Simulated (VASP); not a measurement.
# SiNi (P2_1/m) in VASP: single point with PBE

Aim: the single point of SiNi with PBE.

Everything below comes from runs of VASP 6.6.1. Logs are shortened: lines on timing, memory, paths and dates and some standing lists are left out, and cuts for length are marked.

## 1. The cell of the first run

The structure is monoclinic, space group P2_1/m (No. 11). Conventional cell: a = 3.055 Å, b = 3.258 Å, c = 4.709 Å, α = 90.00°, β = 90.00°, γ = 90.00°. Si (site symmetry m) has 6 Ni at 2.23 to 2.58 Å and 6 Si at 2.47 to 3.06 Å within 3.1 Å. Within 3.1 Å of Ni (site symmetry m) lie 6 Si at 2.23 to 2.58 Å and 6 Ni at 2.60 to 3.06 Å.

## 2. Single point, PBE (atoms displaced along a vibrational mode)

INCAR reads:

```
SYSTEM = SiNi
PREC = Accurate
ENCUT = 600
EDIFF = 1E-6
ISMEAR = 0
SIGMA = 0.15
LREAL = .FALSE.
LASPH = .TRUE.
NELM = 120
ALGO = Normal
ISIF = 2
LWAVE = .FALSE.
LCHARG = .FALSE.
GGA = PE
NBANDS = 38
GGA_COMPAT = .FALSE.
```

KPOINTS reads:

```
regular mesh
0
G
  12 12 10
  0 0 0
```

POSCAR reads:

```
SiNi
1.0
    3.0552835660      3.2583147222      0.0000000000
    3.0552835660     -3.2583147222      0.0000000000
    0.0000000000      0.0000000000     -4.7093899546
Si Ni
4 4
Direct
    0.5327301862      0.0327301862      0.1568172756
    0.0327301862      0.5327301862      0.1568172756
   -0.0327301862      0.9672698138      0.8431827244
    0.4672698138      0.4672698138      0.8431827244
    0.5117857888      0.0117857888      0.6576940233
    0.0117857888      0.5117857888      0.6576940233
   -0.0117857888     -0.0117857888      0.3423059767
    0.4882142112      0.4882142112      0.3423059767
```

Potentials or basis: VASP PAW PBE potentials, release 64 (Si, Ni).

Launch:

```sh
$ cat potpaw_PBE.64/Si/POTCAR potpaw_PBE.64/Ni/POTCAR > POTCAR
$ mpirun -np 1 vasp_std > vasp.out
```

OUTCAR:

```text
SYSTEM = SiNi
   PREC = Accurate
   ENCUT = 600
   EDIFF = 1E-6
   ISMEAR = 0
   LREAL = .FALSE.
   LASPH = .TRUE.
   NELM = 120
   ISIF = 2
   GGA = PE

 ion  position               nearest neighbor table
   1  0.533  0.033  0.157-   7 2.23   8 2.23   5 2.35   5 2.36   4 2.47   3 2.47   8 2.58   7 2.58
                             3 2.92   4 2.92   2 3.06   2 3.06
   2  0.033  0.533  0.157-   7 2.23   8 2.23   6 2.35   6 2.36   4 2.47   3 2.47   7 2.58   8 2.58
                             4 2.92   3 2.92   1 3.06   1 3.06
   3  0.967  0.967  0.843-   5 2.23   6 2.23   7 2.35   7 2.36   1 2.47   2 2.47   5 2.58   6 2.58
                             2 2.92   1 2.92   4 3.06   4 3.06
   4  0.467  0.467  0.843-   5 2.23   6 2.23   8 2.35   8 2.36   1 2.47   2 2.47   6 2.58   5 2.58
                             1 2.92   2 2.92   3 3.06   3 3.06
   5  0.512  0.012  0.658-   3 2.23   4 2.23   1 2.35   1 2.36   4 2.58   3 2.58   8 2.60   7 2.60
                             8 2.77   7 2.77   6 3.06   6 3.06
   6  0.012  0.512  0.658-   3 2.23   4 2.23   2 2.35   2 2.36   3 2.58   4 2.58   8 2.60   7 2.60
                             7 2.77   8 2.77   5 3.06   5 3.06
   7  0.988  0.988  0.342-   1 2.23   2 2.23   3 2.35   3 2.36   1 2.58   2 2.58   5 2.60   6 2.60
                             5 2.77   6 2.77   8 3.06   8 3.06
   8  0.488  0.488  0.342-   1 2.23   2 2.23   4 2.35   4 2.36   2 2.58   1 2.58   5 2.60   6 2.60
                             6 2.77   5 2.77   7 3.06   7 3.06

  LATTYP: Found a base centered orthorhombic cell.
 ALAT       =     6.1105671320
 B/A-ratio  =     1.0664524755
 C/A-ratio  =     0.7706960504

  Lattice vectors:

 A1 = (   3.0552835660,   3.2583147222,   0.0000000000)
 A2 = (   3.0552835660,  -3.2583147222,   0.0000000000)
 A3 = (   0.0000000000,   0.0000000000,  -4.7093899546)

Analysis of symmetry for initial positions (statically):
=====================================================================
 Subroutine PRICEL returns following result:

  LATTYP: Found a simple orthorhombic cell.
 ALAT       =     3.0552835660
 B/A-ratio  =     1.0664524755
 C/A-ratio  =     1.5413921009

  Lattice vectors:

 A1 = (   3.0552835660,   0.0000000000,   0.0000000000)
 A2 = (   0.0000000000,  -3.2583147222,   0.0000000000)
 A3 = (   0.0000000000,   0.0000000000,  -4.7093899546)

   2 primitive cells build up your supercell.

 Routine SETGRP: Setting up the symmetry group for a
 base centered orthorhombic supercell.

 Subroutine GETGRP returns: Found  4 space group operations
 (whereof  2 operations were pure point group operations)
 out of a pool of  8 trial point group operations.

The static configuration has the point symmetry C_1h.
 The point group associated with its full space group is C_2h.

Analysis of symmetry for dynamics (positions and initial velocities):
=====================================================================
 Subroutine PRICEL returns following result:

  LATTYP: Found a simple orthorhombic cell.
 ALAT       =     3.0552835660
 B/A-ratio  =     1.0664524755
 C/A-ratio  =     1.5413921009

  Lattice vectors:

 A1 = (   3.0552835660,   0.0000000000,   0.0000000000)
 A2 = (   0.0000000000,  -3.2583147222,   0.0000000000)
 A3 = (   0.0000000000,   0.0000000000,  -4.7093899546)

   2 primitive cells build up your supercell.

 Routine SETGRP: Setting up the symmetry group for a
 base centered orthorhombic supercell.

 Subroutine GETGRP returns: Found  4 space group operations
 (whereof  2 operations were pure point group operations)
 out of a pool of  8 trial point group operations.

The dynamic configuration has the point symmetry C_1h.
 The point group associated with its full space group is C_2h.

 Subroutine INISYM returns: Found  4 space group operations
 (whereof  2 operations are pure point group operations),
 and found     2 'primitive' translations

----------------------------------------------------------------------------------------

                                     Primitive cell

  volume of cell :      46.8823

  direct lattice vectors                    reciprocal lattice vectors
     3.055283566  0.000000000  0.000000000     0.327301862  0.000000000  0.000000000
     0.000000000 -3.258314722  0.000000000     0.000000000 -0.306907124  0.000000000
     0.000000000  0.000000000 -4.709389955     0.000000000  0.000000000 -0.212341728

  length of vectors
     3.055283566  3.258314722  4.709389955     0.327301862  0.306907124  0.212341728

  position of ions in fractional coordinates (direct lattice)
     0.565460372  0.500000000  0.156817276
     0.934539628  0.000000000  0.843182724
     0.523571578  0.500000000  0.657694023
     0.976428422  0.000000000  0.342305977

  ion indices of the primitive-cell ions
   primitive index   ion index
                 1           1
                 2           3
                 3           5
                 4           7

----------------------------------------------------------------------------------------

 KPOINTS: regular mesh

Automatic generation of k-mesh.
 Grid dimensions read from file:
 generate k-points for:   12   12   10

 Generating k-lattice:

  Cartesian coordinates                     Fractional coordinates (reciprocal lattice)
     0.013637578  0.012787797  0.000000000     0.083333333 -0.000000000  0.000000000
     0.013637578 -0.012787797  0.000000000    -0.000000000  0.083333333  0.000000000
     0.000000000  0.000000000 -0.021234173     0.000000000  0.000000000  0.100000000

  Length of vectors
     0.018695221  0.018695221  0.021234173

  Shift w.r.t. Gamma in fractional coordinates (k-lattice)
     0.000000000  0.000000000  0.000000000

 Subroutine IBZKPT returns following result:
 ===========================================

 Found    398 irreducible k-points:

 Following reciprocal coordinates:
            Coordinates               Weight
  0.000000  0.000000  0.000000      1.000000
  0.083333 -0.000000  0.000000      4.000000
  0.166667 -0.000000  0.000000      4.000000
  0.250000  0.000000  0.000000      4.000000
  0.333333 -0.000000  0.000000      4.000000
  0.416667  0.000000  0.000000      4.000000
[... 16 lines left out ...]
  0.500000  0.166667  0.000000      4.000000
 -0.416667  0.166667  0.000000      4.000000
 [... further k-points ...]
   k-points           NKPTS =    398   k-points in BZ     NKDIM =    398   number of bands    NBANDS=     38
   number of dos      NEDOS =    301   number of ions     NIONS =      8
   total plane-waves  NPLWV =  51840
   dimension x,y,z NGX =    36 NGY =   36 NGZ =   40
   dimension x,y,z NGXF=    72 NGYF=   72 NGZF=   80
   ions per type =               4   4
   NGX,Y,Z   is equivalent  to a cutoff of  13.40, 13.40, 14.12 a.u.
   NGXF,Y,Z  is equivalent  to a cutoff of  26.80, 26.80, 28.24 a.u.
 SYSTEM =  SiNi
   PREC   = accura    normal or accurate (medium, high low for compatibility)
   ISTART =      0    job   : 0-new  1-cont  2-samecut
   ICHARG =      2    charge: 1-file 2-atom 10-const
   ISPIN  =      1    spin polarized calculation?
   LNONCOLLINEAR =      F non collinear calculations
   LSORBIT =      F    spin-orbit coupling
   LASPH  =      T    aspherical Exc in radial PAW
   ENCUT  =  600.0 eV  44.10 Ry    6.64 a.u.   8.92  8.92  9.41*2*pi/ulx,y,z
   NELM   =    120;   NELMIN=  2; NELMDL= -5     # of ELM steps
   EDIFF  = 0.1E-05   stopping-criterion for ELM
   LREAL  =      F    real-space projection
   EDIFFG = 0.1E-04   stopping-criterion for IOM
   NSW    =      0    number of steps for IOM
   IBRION =     -1    ionic relax: 0-MD 1-quasi-New 2-CG
   NFREE  =      0    steps in history (QN), initial steepest desc. (CG)
   ISIF   =      2    stress and relaxation
   ISYM   =      2    0-nonsym 1-usesym 2-fastsym
   POTIM  = 0.5000    time-step for ionic-motion
   TEBEG  =    0.0;   TEEND  =   0.0 temperature during run
   PSTRESS=    0.0 pullay stress
   NELECT =      56.0000    total number of electrons
   NUPDOWN=      -1.0000    fix difference up-down
   EMIN   =  10.00;   EMAX   =-10.00  energy-range for DOS
   EFERMI =   0.00;   METHOD = LEGACY
   ISMEAR =     0;   SIGMA  =   0.15  broadening in eV -4-tet -1-fermi 0-gaus
   EFERMI_NEDOS =   21; number of points for ismear=-14 and -15
   IALGO  =     38    algorithm
   IMIX   =      4    mixing-type and parameters
     AMIX     =   0.40;   BMIX     =  1.00
     AMIX_MAG =   1.60;   BMIX_MAG =  1.00
  volume/ion in A,a.u.               =      11.72        79.09
  Fermi-wavevector in a.u.,A,eV,Ry     =   1.378662  2.605293 25.860711  1.900709
  Thomas-Fermi vector in A             =   2.503703
   LORBIT       =      0    0 simple, 1 ext, 2 COOP (PROOUT), +10 PAW based schemes
   GGA     = PE    functional components
   LHFCALC =     F    Hartree Fock is set to
   AEXX    =    0.0000 exact exchange contribution
   IVDW    =     0    specifies the selected vdW correction
   LEPSILON=     F    determine dielectric tensor
   LRPA    =     F    only Hartree local field effects (RPA)
 non-spin polarized calculation
 Gauss-broadening in eV      SIGMA  =   0.15
  energy-cutoff  :      600.00
  volume of cell :       93.76
 maximum number of plane-waves:      3154
   NGX = 17   NGY = 17   NGZ = 19

 number of electron      55.9999984 magnetization

 Free energy of the ion-electron system (eV)
  ---------------------------------------------------
  ext. energy  EPLUGINS =         0.00000000
  ---------------------------------------------------
  free energy    TOTEN  =       -46.44512294 eV

  energy without entropy =      -46.41812828  energy(sigma->0) =      -46.43162561

 E-fermi :  11.1379     XC(G=0): -12.3934

 val. band max:       11.1358988241   @ k =   0.2500   0.0833   0.4000
 cond. band min:      11.1391597852   @ k =  -0.1667   0.0833   0.5000
 fundamental gap:      0.0032609611
 Fermi energy:        11.1378705258

 k-point     1 :       0.0000    0.0000    0.0000
  band No.  band energies     occupation
      1      -2.6857      2.00000
      2       2.8458      2.00000
      3       2.8458      2.00000
      4       3.1006      2.00000
      5       4.6733      2.00000
      6       4.8479      2.00000
[... 30 lines left out ...]
     37      15.3318      0.00000
     38      15.3326      0.00000

 k-point     2 :       0.0833   -0.0000    0.0000
  band No.  band energies     occupation
      1      -2.6357      2.00000
      2       2.4061      2.00000
      3       3.0568      2.00000
      4       3.1327      2.00000
      5       4.7132      2.00000
      6       4.7437      2.00000
[... 30 lines left out ...]
     37      15.3579      0.00000
     38      15.6242      0.00000

 k-point     3 :       0.1667   -0.0000    0.0000
  band No.  band energies     occupation
      1      -2.4861      2.00000
      2       1.7597      2.00000
      3       3.2012      2.00000
      4       3.2251      2.00000
      5       4.8103      2.00000
      6       4.8316      2.00000
[... 30 lines left out ...]
     37      16.0915      0.00000
     38      16.1126      0.00000

 k-point     4 :       0.2500    0.0000    0.0000
  band No.  band energies     occupation
      1      -2.2384      2.00000
      2       1.0408      2.00000
      3       3.3591      2.00000
      4       3.3646      2.00000
      5       4.9751      2.00000
      6       5.0234      2.00000
[... 30 lines left out ...]
     37      15.7596      0.00000
     38      16.4251      0.00000
[... 703 lines left out ...]
      4       3.7649      2.00000
      5       5.3758      2.00000
      6       5.6718      2.00000
[... 30 lines left out ...]
     37      17.1230      0.00000
     38      17.2572      0.00000

 k-point    23 :       0.5000    0.1667    0.0000
  band No.  band energies     occupation
      1      -0.8010      2.00000
      2      -0.7085      2.00000
      3       2.8986      2.00000
      4       3.6598      2.00000
      5       5.2789      2.00000
      6       5.4970      2.00000
[... 30 lines left out ...]
     37      16.8056      0.00000
     38      17.7189      0.00000

 k-point    24 :      -0.4167    0.1667    0.0000
  band No.  band energies     occupation
      1      -1.3138      2.00000
      2      -0.1249      2.00000
      3       3.1424      2.00000
      4       3.4038      2.00000
      5       5.3023      2.00000
      6       5.4096      2.00000
[... 30 lines left out ...]
     37      16.3462      0.00000
     38      17.3410      0.00000

 [... further k-points ...]

------------------------ aborting loop because EDIFF is reached ----------------------------------------

  FORCE on cell =-STRESS in cart. coord.  units (eV):
  Direction    XX          YY          ZZ          XY          YZ          ZX
  --------------------------------------------------------------------------------------
  -------------------------------------------------------------------------------------
  Total        1.0909180      6.3942677      2.5318172      0.0000000      0.0000000     -0.9829521
  in kB       18.6407548    109.2602510     43.2617143      0.0000000      0.0000000    -16.7959182
  external PRESSURE =      57.0542400 kB  Pullay stress =       0.0000000 kB

 VOLUME and BASIS-vectors are now :
 -----------------------------------------------------------------------------
  energy-cutoff  :      600.00
  volume of cell :       93.76
      direct lattice vectors                 reciprocal lattice vectors
     3.055283566  3.258314722  0.000000000     0.163650931  0.153453562  0.000000000
     3.055283566 -3.258314722  0.000000000     0.163650931 -0.153453562  0.000000000
     0.000000000  0.000000000 -4.709389955     0.000000000  0.000000000 -0.212341728

 POSITION                                       TOTAL-FORCE (eV/Angst)
 -----------------------------------------------------------------------------------
      1.72764      1.62916     -0.73851        -1.550582      0.000000     -0.061658
      1.72764     -1.62916     -0.73851        -1.550582      0.000000     -0.061658
      5.91057      0.00000     -3.97088         1.550582      0.000000      0.061658
      2.85528      0.00000     -3.97088         1.550582      0.000000      0.061658
      1.59966      1.62916     -3.09734        -1.191358      0.000000      0.262581
      1.59966     -1.62916     -3.09734        -1.191358      0.000000      0.262581
      6.03855      0.00000     -1.61205         1.191358      0.000000     -0.262581
      2.98327      0.00000     -1.61205         1.191358      0.000000     -0.262581
 -----------------------------------------------------------------------------------
    total drift:                                0.000000     -0.000000      0.000000

  FREE ENERGIE OF THE ION-ELECTRON SYSTEM (eV)
  ---------------------------------------------------
  free  energy   TOTEN  =       -46.4451229386 eV

  energy  without entropy=      -46.4181282765  energy(sigma->0) =      -46.43162561
```

Run time: 12 min. Hardware: 1 thread of Intel Xeon 6975P-C (Granite Rapids), shared host; peak memory 1.2 GiB.

Results:

```
Free energy            : -46.4451 eV
Pressure               : 5.7 GPa
Largest force          : 1.552 eV/Å
Band gap on the k mesh : zero (bands 28 and 29 overlap by 0.76 eV)
```

Forces in eV/Å, atoms in the order of the input:
```
Si  -1.551  0.000 -0.062
Si  -1.551  0.000 -0.062
Si   1.551  0.000  0.062
Si   1.551  0.000  0.062
Ni  -1.191  0.000  0.263
Ni  -1.191  0.000  0.263
Ni   1.191  0.000 -0.263
Ni   1.191  0.000 -0.263
```

Levels at points of the mesh, in eV from the Fermi level:
| k point | band 24 | band 25 | band 26 | band 27 | band 28 | band 29 | band 30 | band 31 | band 32 | band 33 |
| --- | --- | --- | --- | --- | --- | --- | --- | --- | --- | --- |
| (0.00, 0.00, 0.00) | -1.92 | -1.85 | -1.61 | -1.61 | -0.81 | 0.97 | 1.29 | 1.29 | 2.17 | 2.17 |
| (0.50, 0.00, 0.00) | -1.98 | -1.53 | -1.53 | -1.26 | -1.26 | -0.37 | -0.37 | 3.04 | 3.04 | 3.36 |
| (0.50, 0.50, 0.00) | -2.15 | -2.09 | -2.09 | -1.75 | -1.58 | 1.28 | 1.28 | 1.35 | 2.00 | 2.60 |
| (0.00, 0.00, 0.50) | -1.95 | -1.56 | -1.56 | -0.36 | -0.36 | 0.95 | 0.95 | 1.29 | 2.19 | 2.22 |
| (0.50, 0.00, 0.50) | -1.88 | -1.41 | -1.41 | 0.03 | 0.03 | 0.29 | 0.29 | 1.24 | 1.24 | 3.80 |
| (0.50, 0.50, 0.50) | -1.97 | -1.80 | -1.80 | -1.50 | -1.44 | 2.82 | 4.59 | 4.59 | 4.99 | 5.01 |

Caveat: the cell differs from its parent crystal (atoms displaced along a vibrational mode); the stress differs along the axes, from 2 to 11 GPa; forces of over 1 eV/Å act on the atoms, so gaps and moduli don't describe the material at rest. Spin polarisation is off, so any magnetic state and its effect on volume and gap are missing.
